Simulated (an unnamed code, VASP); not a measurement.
# Mg2CdSe3: VASP beside the unnamed code

Contents of INCAR:

```
PREC     = Accurate       # precision mode
ENCUT    = 600            # plane-wave cutoff, eV
EDIFF    = 1E-7           # SCF threshold, eV
ISMEAR   = 0              # smearing method
SIGMA    = 0.1            # smearing width, eV
LREAL    = F              # projectors in reciprocal space
LASPH    = T              # aspherical terms in the spheres
NELM     = 100            # most SCF steps
ALGO     = Normal         # electronic algorithm
ISIF     = 3              # what is computed and relaxed
LWAVE    = F              # write WAVECAR
LCHARG   = F              # write CHGCAR
GGA      = PE             # functional
IBRION   = 2              # ionic algorithm
NSW      = 80             # ionic steps
EDIFFG   = -0.025         # ionic threshold
```

The input KPOINTS:

```
regular mesh
0
Gamma
  6 6 1
```

Contents of POSCAR:

```
Mg2CdSe3
1.0
    4.2772331399      0.0040527619     -0.0234370637
   -2.1351067752      3.6400685762     -0.0131881875
   -0.1137651341     -0.1396020766     20.4860238418
Mg Cd Se
4 2 6
Direct
    0.6369240102      0.3171323158      0.1691089350
    0.6290966235      0.2836522345      0.8309085855
    0.3234516993      0.6648187248      0.3339116769
    0.3508945569      0.6730760090      0.6701323672
    0.6667874980      0.3231960029      0.4990094112
    0.2928661139      0.6602016884     -0.0035755310
    0.6439908753      0.3370789586      0.2903006079
    0.7132781067      0.3876769058      0.6292121224
    0.7069312422      0.3304692864      0.9555992611
    0.3309148773      0.6579099609      0.1337591568
    0.3424223554      0.6818894564      0.4542241087
    0.3624420414      0.6828984566      0.7874112982
```

Input for the unnamed code:

```yaml
crystal:
  lattice:
    - [4.2772331399, 0.0040527619, -0.0234370637]
    - [-2.1351067752, 3.6400685762, -0.0131881875]
    - [-0.1137651341, -0.1396020766, 20.4860238418]
  atoms:
    - { symbol: Mg, position: [0.6369240102, 0.3171323158, 0.169108935] }
    - { symbol: Mg, position: [0.6290966235, 0.2836522345, 0.8309085855] }
    - { symbol: Mg, position: [0.3234516993, 0.6648187248, 0.3339116769] }
    - { symbol: Mg, position: [0.3508945569, 0.673076009, 0.6701323672] }
    - { symbol: Cd, position: [0.666787498, 0.3231960029, 0.4990094112] }
    - { symbol: Cd, position: [0.2928661139, 0.6602016884, -0.003575531] }
    - { symbol: Se, position: [0.6439908753, 0.3370789586, 0.2903006079] }
    - { symbol: Se, position: [0.7132781067, 0.3876769058, 0.6292121224] }
    - { symbol: Se, position: [0.7069312422, 0.3304692864, 0.9555992611] }
    - { symbol: Se, position: [0.3309148773, 0.6579099609, 0.1337591568] }
    - { symbol: Se, position: [0.3424223554, 0.6818894564, 0.4542241087] }
    - { symbol: Se, position: [0.3624420414, 0.6828984566, 0.7874112982] }
basis:
  ecutwfc: 420
kpoints:
  mp_grid: { grid: [6, 6, 1] }
hamiltonian:
  xc: pbe
scf:
  occupations: { method: gaussian, width: 0.1 }
  lower_state_search: "off"
output:
  forces: true
  stress: true
  eigenvalues: true
relax:
  adjacent_minimum: "off"
  f_tol: 0.025
  max_steps: 60
  cell: { stress_tol: 0.25 }
```

Change from the starting cell: cell x1, atoms moved at random (sigma 0.1 Å) and cell strained at random (1.5 %), then relaxed without symmetry.

Alike in both runs: task relaxation of cell and atoms; functional PBE; k mesh 6 × 6 × 1; occupations gaussian, width 0.1 eV; no spin polarisation.

```csv
,VASP,unnamed code
version,VASP 6.6.1,unnamed code
potentials or method,"VASP PAW PBE potentials, release 64 (Mg, Cd, Se)","scalar-relativistic, plane waves, PAW"
plane-wave cutoff (eV),600,420
valence electrons in the cell,68,176
```

|  | VASP | unnamed code | unnamed code less VASP |
| --- | --- | --- | --- |
| gap on the k mesh at the Fermi level, each at its own relaxed structure (eV) | 1.53 | 1.55 | +0.012 |
| relaxed volume (Å³/atom) | 27.89 | 27.87 | -0.024 |
| relaxed length of the cell vector where the two differ most in proportion (Å) | 20.891 | 20.873 | -0.0186 |

VASP's potentials hold 68 valence electrons a cell and the unnamed code's 176, so a difference there can come from the potentials and not from the codes.

Cost of the runs:

- unnamed code: 48 s of wall time on 4 threads of an Intel Xeon Gold 6455B (Sapphire Rapids), started by `dft run input.yaml --threads 4 --pin off --max-ram 8192MiB --backend cpu --events-out ev --progress --plain --runs-dir out`.

Each time is that of a single run on a host shared with other jobs, which can slow it. The unnamed code's time covers its whole relaxation, of 5 steps. The unnamed code was a development build. These times show the scale of the cost.
